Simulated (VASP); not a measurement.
# Ti2SnTe2 (P-6m2) in VASP: further runs, part 2 of 2

VASP 6.6.1. The steps go on from the part before.

### Step 3. Relaxation of shape and atoms at fixed volume, PBE (25.95 Å³/atom)

This run uses another cell than the first one, of 25.95 Å³/atom.

The input, INCAR:

```
SYSTEM = Ti2SnTe2
ALGO = Normal
EDIFF = 1E-7
EDIFFG = -0.01
ENCUT = 500
GGA = PE
GGA_COMPAT = .False.
IBRION = 2
ISIF = 4
ISMEAR = 0
LASPH = .True.
LCHARG = .False.
LREAL = .False.
LWAVE = .False.
NELM = 120
NELMIN = 4
NSW = 50
PREC = Accurate
SIGMA = 0.1
```

The input, KPOINTS:

```
k-points
0
Gamma
  12 12 4
  0 0 0
```

The input, POSCAR:

```
Ti2SnTe2
1.0
    3.8137379631      0.0000000000      0.0000000000
   -1.9068689816      3.3027939594      0.0000000000
    0.0000000000      0.0000000000     10.3028313624
Ti Sn Te
2 1 2
Direct
    0.0000000000      0.0000000000      0.1679059847
    0.0000000000      0.0000000000      0.8320940153
    0.6666666667      0.3333333333      0.0000000000
    0.3333333333      0.6666666667      0.3219949320
    0.3333333333      0.6666666667      0.6780050680
```

Potentials or basis: VASP PAW PBE potentials, release 64 (Ti_sv, Sn_d, Te).

The run is started by

```
$ cat potpaw_PBE.64/Ti_sv/POTCAR potpaw_PBE.64/Sn_d/POTCAR potpaw_PBE.64/Te/POTCAR > POTCAR
$ mpirun -np 1 vasp_std > vasp.out
```

OUTCAR:

```text
SYSTEM = Ti2SnTe2
   EDIFF = 1E-7
   EDIFFG = -0.01
   ENCUT = 500
   GGA = PE
   IBRION = 2
   ISIF = 4
   ISMEAR = 0
   LASPH = .True.
   LREAL = .False.
   NELM = 120
   NELMIN = 4
   NSW = 50
   PREC = Accurate

 ion  position               nearest neighbor table
   1  0.000  0.000  0.168-   4 2.71   4 2.71   4 2.71   3 2.80   3 2.80   3 2.80
   2  0.000  0.000  0.832-   5 2.71   5 2.71   5 2.71   3 2.80   3 2.80   3 2.80
   3  0.667  0.333  0.000-   1 2.80   2 2.80   1 2.80   2 2.80   1 2.80   2 2.80
   4  0.333  0.667  0.322-   1 2.71   1 2.71   1 2.71   5 3.67
   5  0.333  0.667  0.678-   2 2.71   2 2.71   2 2.71   4 3.67

  LATTYP: Found a hexagonal cell.
 ALAT       =     3.8137379631
 C/A-ratio  =     2.7015047867

  Lattice vectors:

 A1 = (   3.8137379631,   0.0000000000,   0.0000000000)
 A2 = (  -1.9068689816,   3.3027939594,   0.0000000000)
 A3 = (   0.0000000000,   0.0000000000,  10.3028313624)

Analysis of symmetry for initial positions (statically):
=====================================================================
 Subroutine PRICEL returns:
 Original cell was already a primitive cell.

 Routine SETGRP: Setting up the symmetry group for a
 hexagonal supercell.

 Subroutine GETGRP returns: Found 12 space group operations
 (whereof 12 operations were pure point group operations)
 out of a pool of 24 trial point group operations.

The static configuration has the point symmetry D_3h.

Analysis of symmetry for dynamics (positions and initial velocities):
=====================================================================
 Subroutine PRICEL returns:
 Original cell was already a primitive cell.

 Routine SETGRP: Setting up the symmetry group for a
 hexagonal supercell.

 Subroutine GETGRP returns: Found 12 space group operations
 (whereof 12 operations were pure point group operations)
 out of a pool of 24 trial point group operations.

[... 131 lines left out ...]
   GGA     = PE    functional components
   LHFCALC =     F    Hartree Fock is set to
   AEXX    =    0.0000 exact exchange contribution
   IVDW    =     0    specifies the selected vdW correction
   LEPSILON=     F    determine dielectric tensor
   LRPA    =     F    only Hartree local field effects (RPA)
 conjugate gradient relaxation of ions
 non-spin polarized calculation
 Gauss-broadening in eV      SIGMA  =   0.10
  energy-cutoff  :      500.00
  volume of cell :      129.77
 maximum number of plane-waves:      3314
 NGX is ok and might be reduce to    28

--------------------------------------- Ionic step        1  -------------------------------------------

 number of electron      49.9999992 magnetization

 Free energy of the ion-electron system (eV)
  ---------------------------------------------------
  ext. energy  EPLUGINS =         0.00000000
  ---------------------------------------------------
  free energy    TOTEN  =       -28.12010416 eV

  energy without entropy =      -28.11012594  energy(sigma->0) =      -28.11511505

------------------------ aborting loop because EDIFF is reached ----------------------------------------

  FORCE on cell =-STRESS in cart. coord.  units (eV):
  Direction    XX          YY          ZZ          XY          YZ          ZX
  --------------------------------------------------------------------------------------
  -------------------------------------------------------------------------------------
  Total        2.3559627      2.3559627      2.4633274     -0.0000000     -0.0000000      0.0000000
  in kB       29.0864070     29.0864070     30.4119169     -0.0000000     -0.0000000      0.0000000
  external PRESSURE =      29.5282436 kB  Pullay stress =       0.0000000 kB
[... 182 lines left out ...]
--------------------------------------- Ionic step        6  -------------------------------------------

 number of electron      49.9999991 magnetization

 Free energy of the ion-electron system (eV)
  ---------------------------------------------------
  ext. energy  EPLUGINS =         0.00000000
  ---------------------------------------------------
  free energy    TOTEN  =       -28.13561269 eV

  energy without entropy =      -28.12236865  energy(sigma->0) =      -28.12899067

 E-fermi :   6.8941     XC(G=0):  -9.8733

 val. band max:        6.8799584283   @ k =   0.5000  -0.0000   0.5000
 cond. band min:       6.8970024484   @ k =   0.2500  -0.0000   0.2500
 fundamental gap:      0.0170440201
 Fermi energy:         6.8941018570

 k-point     1 :       0.0000    0.0000    0.0000
  band No.  band energies     occupation
      1     -50.5115      2.00000
      2     -50.5096      2.00000
      3     -26.7949      2.00000
      4     -26.7949      2.00000
      5     -26.7926      2.00000
      6     -26.7926      2.00000
[... 781 lines left out ...]
     29       8.3258      0.00000
     30       8.3735      0.00000

 [... further k-points ...]

------------------------ aborting loop because EDIFF is reached ----------------------------------------

  FORCE on cell =-STRESS in cart. coord.  units (eV):
  Direction    XX          YY          ZZ          XY          YZ          ZX
  --------------------------------------------------------------------------------------
  -------------------------------------------------------------------------------------
  Total        1.3856323      1.3856323      1.4052062     -0.0000000     -0.0000000      0.0000000
  in kB       17.1068344     17.1068344     17.3484919     -0.0000000     -0.0000000      0.0000000
  external PRESSURE =      17.1873869 kB  Pullay stress =       0.0000000 kB
[... 20 lines left out ...]
  FREE ENERGIE OF THE ION-ELECTRON SYSTEM (eV)
  ---------------------------------------------------
  free  energy   TOTEN  =       -28.1356126858 eV

  energy  without entropy=      -28.1223686545  energy(sigma->0) =      -28.12899067

 reached required accuracy - stopping structural energy minimisation
```

CONTCAR:

```text
Ti2SnTe2
   1.00000000000000
     3.8072585925177003   -0.0000000000099257    0.0000000000000000
    -1.9036292963173609    3.2971826598727265   -0.0000000000000000
     0.0000000000000000   -0.0000000000000000   10.3379288820394031
  Ti              Sn              Te
     2     1     2
Direct
     0.0000000000000000    1.0000000000000000    0.1708937726192636
     1.0000000000000000    0.0000000000000000    0.8291062273807365
     0.6666666667000030    0.3333333332999970    0.0000000000000000
     0.3333333332999970    0.6666666667000030    0.3277566522881519
     0.3333333332999970    0.6666666667000030    0.6722433477118480

  0.00000000E+00  0.00000000E+00  0.00000000E+00
  0.00000000E+00  0.00000000E+00  0.00000000E+00
  0.00000000E+00  0.00000000E+00  0.00000000E+00
  0.00000000E+00  0.00000000E+00  0.00000000E+00
  0.00000000E+00  0.00000000E+00  0.00000000E+00
```

Wall time 28 min (1 thread of Oxide Virtual Turin-like, shared host); peak memory 0.36 GiB.

What came out:

```yaml
Free_energy: -28.1356 eV
Energy_gained_by_relaxing: 3.1 meV/atom
Ionic_steps: 6
Pressure_after_relaxing: 1.7 GPa
Largest_force_after_relaxing: 0.007 eV/Å
Band_gap_on_the_k_mesh: zero (bands 25 and 26 overlap by 0.56 eV)
```

Forces in eV/Å, atoms in the order of the input:
```
Ti   0.000  0.000  0.005
Ti   0.000  0.000 -0.005
Sn   0.000  0.000  0.000
Te   0.000  0.000 -0.007
Te   0.000  0.000  0.007
```

The path:
| step | energy change (eV) | largest force (eV/Å) | pressure (GPa) | volume (Å³) |
| --- | --- | --- | --- | --- |
| 1 | 0.0000 | 0.2875 | 2.95 | 129.77 |
| 2 | -0.0062 | 0.1592 | 2.63 | 129.77 |
| 3 | -0.0083 | 0.1893 | 2.31 | 129.77 |
| 4 | -0.0119 | 0.1335 | 2.14 | 129.77 |
| 5 | -0.0155 | 0.0101 | 1.67 | 129.77 |
| 6 | -0.0155 | 0.0073 | 1.72 | 129.77 |

Final structure:
```xyz
5
Lattice="3.8073 0.0000 0.0000 -1.9036 3.2972 0.0000 0.0000 0.0000 10.3379" Properties=species:S:1:pos:R:3 pbc="T T T"
Ti   -1.9036    3.2972    1.7667
Ti    3.8073    0.0000    8.5712
Sn    1.9036    1.0991    0.0000
Te    0.0000    2.1981    3.3883
Te    0.0000    2.1981    6.9496
```

Levels at points of the mesh, in eV from the Fermi level:
```
           k point  band 23  band 24  band 25  band 26  band 27  band 28
(0.00, 0.00, 0.00)    -0.03     0.33     0.33     0.57     0.57     0.86
(0.50, 0.00, 0.00)    -1.65    -1.48    -0.54    -0.12     0.33     1.10
(0.00, 0.00, 0.50)    -0.85     0.33     0.33     0.56     0.56     0.88
(0.50, 0.00, 0.50)    -1.73    -1.52    -0.07    -0.02    -0.01     1.10
```

Caveat: spin-orbit coupling is left out, which moves the levels of the heavy elements; this functional lacks dispersion, which binds layers or chains, so the pressure and a relaxed spacing across them are unreliable.

The gap in the log of VASP goes by the Fermi energy; the results here count the filled bands.